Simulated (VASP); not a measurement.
# Ti2O (P-3m1) in VASP: further runs

Runs on Ti2O. Level: r2SCAN+U. Tasks: single point.

Program: VASP 6.6.1. These are calculated values, not measurements. Logs are shortened: lines on timing, memory, paths and dates and some standing lists are left out, and cuts for length are marked.

## Step 1: The cell of the first run

Symmetry: P-3m1, No. 164, trigonal system. The conventional cell has a = 3.206 Å, b = 3.206 Å, c = 4.889 Å, α = 90.00°, β = 90.00°, γ = 120.00°. Within 3.0 Å of Ti (site symmetry 3m) lie 3 O at 2.28 Å and 3 Ti at 2.91 Å. Within 3.0 Å of O (site symmetry -3m) lie 6 Ti at 2.28 Å.

## Step 2: Single point, r2SCAN+U (strain +0.080 along x and y, +0.000 along z)

Contents of POSCAR:

```
Ti2O
1.0
    3.2063198354      0.0000000000      0.0000000000
   -1.6031599177      2.7767544301      0.0000000000
    0.0000000000      0.0000000000      4.8887404327
Ti O
2 1
Direct
    0.6666666667      0.3333333333      0.2707615662
    0.3333333333      0.6666666667      0.7292384338
    0.0000000000      0.0000000000      0.0000000000
```

Contents of INCAR.step1:

```
PREC = Accurate
ENCUT = 660
ISMEAR = 0
SIGMA = 0.15
LREAL = F
LASPH = T
NELM = 200
LMAXMIX = 4
LDAU = T
LDAUTYPE = 2
LDAUL = 2 -1
LDAUU = 4 0
LDAUJ = 0 0
NBANDS = 22
GGA = PE
ALGO = Normal
EDIFF = 1E-5
LWAVE = T
LCHARG = F
GGA_COMPAT = F
```

Contents of INCAR.step2:

```
PREC = Accurate
ENCUT = 660
EDIFF = 1E-6
ISMEAR = 0
SIGMA = 0.15
LREAL = F
LASPH = T
NELM = 200
ALGO = Normal
ISIF = 2
LWAVE = F
LCHARG = T
LMAXMIX = 4
LDAU = T
LDAUTYPE = 2
LDAUL = 2 -1
LDAUU = 4 0
LDAUJ = 0 0
LDAUPRINT = 1
METAGGA = R2SCAN
LMIXTAU = T
LELF = T
LVHAR = T
NBANDS = 22
ISTART = 1
GGA_COMPAT = F
```

Contents of KPOINTS:

```
regular mesh
0
Gamma
  18 18 10
```

Potentials or basis: VASP PAW PBE potentials, release 64 (Ti_sv, O).

Command:

```
> cat potpaw_PBE.64/Ti_sv/POTCAR potpaw_PBE.64/O/POTCAR > POTCAR
> cp INCAR.step1 INCAR
> mpirun -np 1 vasp_std > vasp.out
> cp INCAR.step2 INCAR
> mpirun -np 1 vasp_std > vasp.out
```

OUTCAR:

```text
PREC = Accurate
   ENCUT = 660
   EDIFF = 1E-6
   ISMEAR = 0
   LREAL = F
   LASPH = T
   NELM = 200
   ISIF = 2
   METAGGA = R2SCAN
   ISTART = 1

 ion  position               nearest neighbor table
   1  0.667  0.333  0.271-   3 2.28   3 2.28   3 2.28   2 2.91   2 2.91   2 2.91
   2  0.333  0.667  0.729-   3 2.28   3 2.28   3 2.28   1 2.91   1 2.91   1 2.91
   3  0.000  0.000  0.000-   1 2.28   2 2.28   2 2.28   1 2.28   1 2.28   2 2.28

  LATTYP: Found a hexagonal cell.
 ALAT       =     3.2063198354
 C/A-ratio  =     1.5247201414

  Lattice vectors:

 A1 = (   3.2063198354,   0.0000000000,   0.0000000000)
 A2 = (  -1.6031599177,   2.7767544301,   0.0000000000)
 A3 = (   0.0000000000,   0.0000000000,   4.8887404327)

Analysis of symmetry for initial positions (statically):
=====================================================================
 Subroutine PRICEL returns:
 Original cell was already a primitive cell.

 Routine SETGRP: Setting up the symmetry group for a
 hexagonal supercell.

 Subroutine GETGRP returns: Found 12 space group operations
 (whereof 12 operations were pure point group operations)
 out of a pool of 24 trial point group operations.

The static configuration has the point symmetry D_3d.

Analysis of symmetry for dynamics (positions and initial velocities):
=====================================================================
 Subroutine PRICEL returns:
 Original cell was already a primitive cell.

 Routine SETGRP: Setting up the symmetry group for a
 hexagonal supercell.

 Subroutine GETGRP returns: Found 12 space group operations
 (whereof 12 operations were pure point group operations)
 out of a pool of 24 trial point group operations.

The dynamic configuration has the point symmetry D_3d.

 Subroutine INISYM returns: Found 12 space group operations
 (whereof 12 operations are pure point group operations),
 and found     1 'primitive' translations

----------------------------------------------------------------------------------------

                                     Primitive cell

  volume of cell :      43.5253

  direct lattice vectors                    reciprocal lattice vectors
     3.206319835  0.000000000  0.000000000     0.311884045  0.180066337  0.000000000
    -1.603159918  2.776754430  0.000000000     0.000000000  0.360132675  0.000000000
     0.000000000  0.000000000  4.888740433     0.000000000  0.000000000  0.204551666

  length of vectors
     3.206319835  3.206319835  4.888740433     0.360132675  0.360132675  0.204551666

  position of ions in fractional coordinates (direct lattice)
     0.666666667  0.333333333  0.270761566
     0.333333333  0.666666667  0.729238434
     0.000000000  0.000000000  0.000000000

  ion indices of the primitive-cell ions
   primitive index   ion index
                 1           1
                 2           2
                 3           3

----------------------------------------------------------------------------------------

 KPOINTS: regular mesh

Automatic generation of k-mesh.
 Grid dimensions read from file:
 generate k-points for:   18   18   10

 Generating k-lattice:

  Cartesian coordinates                     Fractional coordinates (reciprocal lattice)
     0.017326891  0.010003685  0.000000000     0.055555556  0.000000000  0.000000000
     0.000000000  0.020007371  0.000000000     0.000000000  0.055555556  0.000000000
     0.000000000  0.000000000  0.020455167     0.000000000  0.000000000  0.100000000

  Length of vectors
     0.020007371  0.020007371  0.020455167

  Shift w.r.t. Gamma in fractional coordinates (k-lattice)
     0.000000000  0.000000000  0.000000000

 Subroutine IBZKPT returns following result:
 ===========================================

 Found    330 irreducible k-points:

 Following reciprocal coordinates:
[... 32 lines left out ...]
   NGX,Y,Z   is equivalent  to a cutoff of  14.52, 14.52, 14.28 a.u.
   NGXF,Y,Z  is equivalent  to a cutoff of  29.04, 29.04, 28.56 a.u.
 SYSTEM =  unknown system
   PREC   = accura    normal or accurate (medium, high low for compatibility)
   ISTART =      1    job   : 0-new  1-cont  2-samecut
   ICHARG =      0    charge: 1-file 2-atom 10-const
   ISPIN  =      1    spin polarized calculation?
   LNONCOLLINEAR =      F non collinear calculations
   LSORBIT =      F    spin-orbit coupling
   LASPH  =      T    aspherical Exc in radial PAW
   ENCUT  =  660.0 eV  48.51 Ry    6.96 a.u.   6.72  6.72 10.24*2*pi/ulx,y,z
   NELM   =    200;   NELMIN=  2; NELMDL=  0     # of ELM steps
   EDIFF  = 0.1E-05   stopping-criterion for ELM
   LREAL  =      F    real-space projection
[... 7 lines left out ...]
   TEBEG  =    0.0;   TEEND  =   0.0 temperature during run
   PSTRESS=    0.0 pullay stress
   NELECT =      30.0000    total number of electrons
   NUPDOWN=      -1.0000    fix difference up-down
   EMIN   =  10.00;   EMAX   =-10.00  energy-range for DOS
   EFERMI =   0.00;   METHOD = LEGACY
   ISMEAR =     0;   SIGMA  =   0.15  broadening in eV -4-tet -1-fermi 0-gaus
   EFERMI_NEDOS =   21; number of points for ismear=-14 and -15
   IALGO  =     38    algorithm
   IMIX   =      4    mixing-type and parameters
     AMIX     =   0.40;   BMIX     =  1.00
     AMIX_MAG =   1.60;   BMIX_MAG =  1.00
  volume/ion in A,a.u.               =      14.51        97.91
  Fermi-wavevector in a.u.,A,eV,Ry     =   1.446111  2.732753 28.452988  2.091236
  Thomas-Fermi vector in A             =   2.564216
   LORBIT       =      0    0 simple, 1 ext, 2 COOP (PROOUT), +10 PAW based schemes
 LDA+U is selected, type is set to LDAUTYPE =  2
   angular momentum for each species LDAUL =     2   -1
   U (eV)           for each species LDAUU =   4.0  0.0
   J (eV)           for each species LDAUJ =   0.0  0.0
   METAGGA = R2SCAN    functional components
   LHFCALC =     F    Hartree Fock is set to
   AEXX    =    0.0000 exact exchange contribution
   IVDW    =     0    specifies the selected vdW correction
   LEPSILON=     F    determine dielectric tensor
   LRPA    =     F    only Hartree local field effects (RPA)
 non-spin polarized calculation
 Gauss-broadening in eV      SIGMA  =   0.15
  energy-cutoff  :      660.00
  volume of cell :       43.53
 maximum number of plane-waves:      1705
 NGX is ok and might be reduce to    28

atom =   1  type =  1  l = 2

 onsite density matrix

spin component  1

  0.1624 -0.0000  0.0000  0.0083  0.0000
 -0.0000  0.1411 -0.0000  0.0000  0.0083
  0.0000 -0.0000  0.2174 -0.0000 -0.0000
  0.0083  0.0000 -0.0000  0.1411  0.0000
  0.0000  0.0083 -0.0000  0.0000  0.1624

spin component  2

  0.1624 -0.0000  0.0000  0.0083  0.0000
 -0.0000  0.1411 -0.0000  0.0000  0.0083
  0.0000 -0.0000  0.2174 -0.0000 -0.0000
  0.0083  0.0000 -0.0000  0.1411  0.0000
  0.0000  0.0083 -0.0000  0.0000  0.1624

 occupancies and eigenvectors

  o =  0.1382  v =  0.0000 -0.9454  0.0000 -0.0000  0.3259  0.0000  0.0000  0.0000  0.0000  0.0000      0.0000  0.0000  0.0000  0.0000  0.0000  0.0000  0.0000  0.0000  0.0000  0.0000
  o =  0.1382  v =  0.0000  0.0000  0.0000  0.0000  0.0000  0.0000 -0.9454  0.0000 -0.0000  0.3259      0.0000  0.0000  0.0000  0.0000  0.0000  0.0000  0.0000  0.0000  0.0000  0.0000
  o =  0.1382  v =  0.3259  0.0000 -0.0000 -0.9454 -0.0000  0.0000  0.0000  0.0000  0.0000  0.0000      0.0000  0.0000  0.0000  0.0000  0.0000  0.0000  0.0000  0.0000  0.0000  0.0000
  o =  0.1382  v =  0.0000  0.0000  0.0000  0.0000  0.0000  0.3259  0.0000 -0.0000 -0.9454 -0.0000      0.0000  0.0000  0.0000  0.0000  0.0000  0.0000  0.0000  0.0000  0.0000  0.0000
  o =  0.1653  v =  0.0000  0.0000  0.0000  0.0000  0.0000  0.0000 -0.3259 -0.0000  0.0000 -0.9454      0.0000  0.0000  0.0000  0.0000  0.0000  0.0000  0.0000  0.0000  0.0000  0.0000
  o =  0.1653  v =  0.0000 -0.3259 -0.0000  0.0000 -0.9454  0.0000  0.0000  0.0000  0.0000  0.0000      0.0000  0.0000  0.0000  0.0000  0.0000  0.0000  0.0000  0.0000  0.0000  0.0000
  o =  0.1653  v =  0.0000  0.0000  0.0000  0.0000  0.0000 -0.9454 -0.0000 -0.0000 -0.3259 -0.0000      0.0000  0.0000  0.0000  0.0000  0.0000  0.0000  0.0000  0.0000  0.0000  0.0000
  o =  0.1653  v = -0.9454 -0.0000 -0.0000 -0.3259 -0.0000  0.0000  0.0000  0.0000  0.0000  0.0000      0.0000  0.0000  0.0000  0.0000  0.0000  0.0000  0.0000  0.0000  0.0000  0.0000
  o =  0.2174  v =  0.0000  0.0000  0.0000  0.0000  0.0000  0.0000 -0.0000  1.0000 -0.0000 -0.0000      0.0000  0.0000  0.0000  0.0000  0.0000  0.0000  0.0000  0.0000  0.0000  0.0000
  o =  0.2174  v =  0.0000 -0.0000  1.0000 -0.0000 -0.0000  0.0000  0.0000  0.0000  0.0000  0.0000      0.0000  0.0000  0.0000  0.0000  0.0000  0.0000  0.0000  0.0000  0.0000  0.0000

atom =   2  type =  1  l = 2

 onsite density matrix

spin component  1

  0.1624 -0.0000  0.0000  0.0083 -0.0000
 -0.0000  0.1411 -0.0000  0.0000  0.0083
  0.0000 -0.0000  0.2174 -0.0000 -0.0000
  0.0083  0.0000 -0.0000  0.1411  0.0000
 -0.0000  0.0083 -0.0000  0.0000  0.1624

spin component  2

  0.1624 -0.0000  0.0000  0.0083 -0.0000
 -0.0000  0.1411 -0.0000  0.0000  0.0083
  0.0000 -0.0000  0.2174 -0.0000 -0.0000
  0.0083  0.0000 -0.0000  0.1411  0.0000
 -0.0000  0.0083 -0.0000  0.0000  0.1624

 occupancies and eigenvectors

  o =  0.1382  v = -0.0000  0.9454 -0.0000  0.0000 -0.3259  0.0000  0.0000  0.0000  0.0000  0.0000      0.0000  0.0000  0.0000  0.0000  0.0000  0.0000  0.0000  0.0000  0.0000  0.0000
  o =  0.1382  v =  0.0000  0.0000  0.0000  0.0000  0.0000 -0.0000  0.9454 -0.0000  0.0000 -0.3259      0.0000  0.0000  0.0000  0.0000  0.0000  0.0000  0.0000  0.0000  0.0000  0.0000
  o =  0.1382  v =  0.0000  0.0000  0.0000  0.0000  0.0000 -0.3259 -0.0000  0.0000  0.9454  0.0000      0.0000  0.0000  0.0000  0.0000  0.0000  0.0000  0.0000  0.0000  0.0000  0.0000
  o =  0.1382  v = -0.3259 -0.0000  0.0000  0.9454  0.0000  0.0000  0.0000  0.0000  0.0000  0.0000      0.0000  0.0000  0.0000  0.0000  0.0000  0.0000  0.0000  0.0000  0.0000  0.0000
  o =  0.1653  v =  0.0001  0.3259  0.0000  0.0000  0.9454  0.0000  0.0000  0.0000  0.0000  0.0000      0.0000  0.0000  0.0000  0.0000  0.0000  0.0000  0.0000  0.0000  0.0000  0.0000
  o =  0.1653  v =  0.0000  0.0000  0.0000  0.0000  0.0000  0.0001  0.3259  0.0000  0.0000  0.9454      0.0000  0.0000  0.0000  0.0000  0.0000  0.0000  0.0000  0.0000  0.0000  0.0000
  o =  0.1653  v =  0.9454 -0.0000 -0.0000  0.3259 -0.0001  0.0000  0.0000  0.0000  0.0000  0.0000      0.0000  0.0000  0.0000  0.0000  0.0000  0.0000  0.0000  0.0000  0.0000  0.0000
  o =  0.1653  v =  0.0000  0.0000  0.0000  0.0000  0.0000  0.9454 -0.0000 -0.0000  0.3259 -0.0001      0.0000  0.0000  0.0000  0.0000  0.0000  0.0000  0.0000  0.0000  0.0000  0.0000
  o =  0.2174  v =  0.0000  0.0000  0.0000  0.0000  0.0000  0.0000 -0.0000  1.0000 -0.0000 -0.0000      0.0000  0.0000  0.0000  0.0000  0.0000  0.0000  0.0000  0.0000  0.0000  0.0000
  o =  0.2174  v =  0.0000 -0.0000  1.0000 -0.0000 -0.0000  0.0000  0.0000  0.0000  0.0000  0.0000      0.0000  0.0000  0.0000  0.0000  0.0000  0.0000  0.0000  0.0000  0.0000  0.0000

 number of electron      30.0000003 magnetization

 Free energy of the ion-electron system (eV)
  ---------------------------------------------------
  ext. energy  EPLUGINS =         0.00000000
  ---------------------------------------------------
  free energy    TOTEN  =       -31.51901382 eV

  energy without entropy =      -31.50719657  energy(sigma->0) =      -31.51310519

 E-fermi :   8.7047     XC(G=0): -12.1802

 val. band max:        8.7019005927   @ k =  -0.0556   0.1667   0.2000
 cond. band min:       8.7117289298   @ k =   0.2222   0.0000   0.3000
 fundamental gap:      0.0098283372
 Fermi energy:         8.7046559940

 k-point     1 :       0.0000    0.0000    0.0000
  band No.  band energies     occupation
      1     -52.6155      2.00000
      2     -52.5398      2.00000
      3     -27.9387      2.00000
      4     -27.6569      2.00000
      5     -27.6569      2.00000
      6     -27.5863      2.00000
[... 589 lines left out ...]
     21      11.1643      0.00000
     22      11.5167      0.00000

 [... further k-points ...]
[... 5 lines left out ...]
  --------------------------------------------------------------------------------------
  -------------------------------------------------------------------------------------
  Total       -6.5146875     -6.5146875     -2.2462859      0.0000000     -0.0000000     -0.0000000
  in kB     -239.8075643   -239.8075643    -82.6864456      0.0000000     -0.0000000     -0.0000000
  external PRESSURE =    -187.4338580 kB  Pullay stress =       0.0000000 kB

 VOLUME and BASIS-vectors are now :
 -----------------------------------------------------------------------------
  energy-cutoff  :      660.00
  volume of cell :       43.53
      direct lattice vectors                 reciprocal lattice vectors
     3.206319835  0.000000000  0.000000000     0.311884045  0.180066337  0.000000000
    -1.603159918  2.776754430  0.000000000     0.000000000  0.360132675  0.000000000
     0.000000000  0.000000000  4.888740433     0.000000000  0.000000000  0.204551666

 POSITION                                       TOTAL-FORCE (eV/Angst)
 -----------------------------------------------------------------------------------
      1.60316      0.92558      1.32368         0.000000     -0.000000     -0.437401
     -0.00000      1.85117      3.56506        -0.000000      0.000000      0.437401
      0.00000      0.00000      0.00000        -0.000000      0.000000      0.000000
 -----------------------------------------------------------------------------------
    total drift:                                0.000000      0.000000     -0.000000

  FREE ENERGIE OF THE ION-ELECTRON SYSTEM (eV)
  ---------------------------------------------------
  free  energy   TOTEN  =       -31.5190138159 eV

  energy  without entropy=      -31.5071965725  energy(sigma->0) =      -31.51310519
```

Wall time 16 min (1 thread of AMD EPYC 9R45 (Zen 5), shared host); peak memory 0.46 GiB.

What came out:

| Quantity | Value |
| --- | --- |
| Free energy | -31.5190 eV |
| Pressure | -18.7 GPa |
| Largest force | 0.437 eV/Å |
| Band gap on the k mesh | zero (bands 15 and 16 overlap by 0.80 eV) |

Forces on the atoms (eV/Å):
```
Ti   0.000  0.000 -0.437
Ti   0.000  0.000  0.437
O    0.000  0.000  0.000
```

Eigenvalues of the final occupation matrices:
```csv
site,spin,trace,eigenvalues
site 1 d,1,0.82,0.14 0.14 0.17 0.17 0.22
site 1 d,2,0.82,0.14 0.14 0.17 0.17 0.22
site 2 d,1,0.82,0.14 0.14 0.17 0.17 0.22
site 2 d,2,0.82,0.14 0.14 0.17 0.17 0.22
```

Caveat: the cell differs from its parent crystal (strain +0.080 along x and y, +0.000 along z); the stress differs along the axes, from -24 to -8 GPa; the PAW data sets were made with another functional, which shifts forces and pressure a little; U without spin polarisation on a metal has little footing.

## Step 3: Single point, r2SCAN+U (strain +0.040 along x and y, +0.000 along z)

Contents of POSCAR:

```
Ti2O
1.0
    3.0875672489      0.0000000000      0.0000000000
   -1.5437836245      2.6739116735      0.0000000000
    0.0000000000      0.0000000000      4.8887404327
Ti O
2 1
Direct
    0.6666666667      0.3333333333      0.2707615662
    0.3333333333      0.6666666667      0.7292384338
    0.0000000000      0.0000000000      0.0000000000
```

Contents of INCAR.step1:

```
SYSTEM = Ti2O
  PREC = Accurate
  ENCUT = 660
  ISMEAR = 0
  SIGMA = 0.15
  LREAL = .False.
  LASPH = .True.
  NELM = 200
  LMAXMIX = 4
  LDAU = .True.
  LDAUTYPE = 2
  LDAUL = 2 -1
  LDAUU = 4 0
  LDAUJ = 0 0
  NBANDS = 22
  GGA = PE
  ALGO = Normal
  EDIFF = 1E-5
  LWAVE = .True.
  LCHARG = .False.
  GGA_COMPAT = .False.
```

Contents of INCAR.step2:

```
SYSTEM = Ti2O
  PREC = Accurate
  ENCUT = 660
  EDIFF = 1E-6
  ISMEAR = 0
  SIGMA = 0.15
  LREAL = .False.
  LASPH = .True.
  NELM = 200
  ALGO = Normal
  ISIF = 2
  LWAVE = .False.
  LCHARG = .False.
  LMAXMIX = 4
  LDAU = .True.
  LDAUTYPE = 2
  LDAUL = 2 -1
  LDAUU = 4 0
  LDAUJ = 0 0
  LDAUPRINT = 1
  METAGGA = R2SCAN
  LMIXTAU = .True.
  NBANDS = 22
  ISTART = 1
  GGA_COMPAT = .False.
```

Contents of KPOINTS:

```
Automatic mesh
0
Gamma
  18 18 10
  0 0 0
```

Potentials or basis: VASP PAW PBE potentials, release 64 (Ti_sv, O).

Command:

```
> cat potpaw_PBE.64/Ti_sv/POTCAR potpaw_PBE.64/O/POTCAR > POTCAR
> cp INCAR.step1 INCAR
> mpirun -np 1 vasp_std > vasp.out
> cp INCAR.step2 INCAR
> mpirun -np 1 vasp_std > vasp.out
```

Wall time 23 min (1 thread of Intel Xeon Platinum 8488C (Sapphire Rapids), shared host); peak memory 0.47 GiB.

Results (log left out):

| Property | Result |
| --- | --- |
| Free energy | -31.8795 eV |
| Pressure | -8.8 GPa |
| Largest force | 0.207 eV/Å |
| Band gap on the k mesh | zero (bands 15 and 16 overlap by 0.99 eV) |

Forces in eV/Å, atoms in the order of the input:
```
Ti   0.000  0.000 -0.207
Ti   0.000  0.000  0.207
O    0.000  0.000  0.000
```

Stress tensor (GPa, compression positive):
```
-11.95   0.00   0.00
  0.00 -11.95   0.00
  0.00   0.00  -2.56
```

Levels at points of the mesh, in eV from the Fermi level:
```
           k point  band 13  band 14  band 15  band 16  band 17  band 18
(0.00, 0.00, 0.00)    -4.85    -0.60     0.18     0.51     0.51     1.01
(0.50, 0.00, 0.00)    -2.48    -1.81    -1.22     1.21     1.52     2.38
(0.00, 0.00, 0.50)    -2.76    -1.96     0.18     0.18     1.00     1.59
(0.50, 0.00, 0.50)    -1.96    -1.70    -0.61    -0.58     0.97     2.44
```

Eigenvalues of the final occupation matrices:
```
    site  spin  trace               eigenvalues
site 1 d     1   0.85  0.14 0.14 0.18 0.18 0.22
site 1 d     2   0.85  0.14 0.14 0.18 0.18 0.22
site 2 d     1   0.85  0.14 0.14 0.18 0.18 0.22
site 2 d     2   0.85  0.14 0.14 0.18 0.18 0.22
```

Caveat: the cell differs from its parent crystal (strain +0.040 along x and y, +0.000 along z); the stress differs along the axes, from -12 to -3 GPa; the PAW data sets were made with another functional, which shifts forces and pressure a little; U without spin polarisation on a metal has little footing.

[end of part 1 of 2]
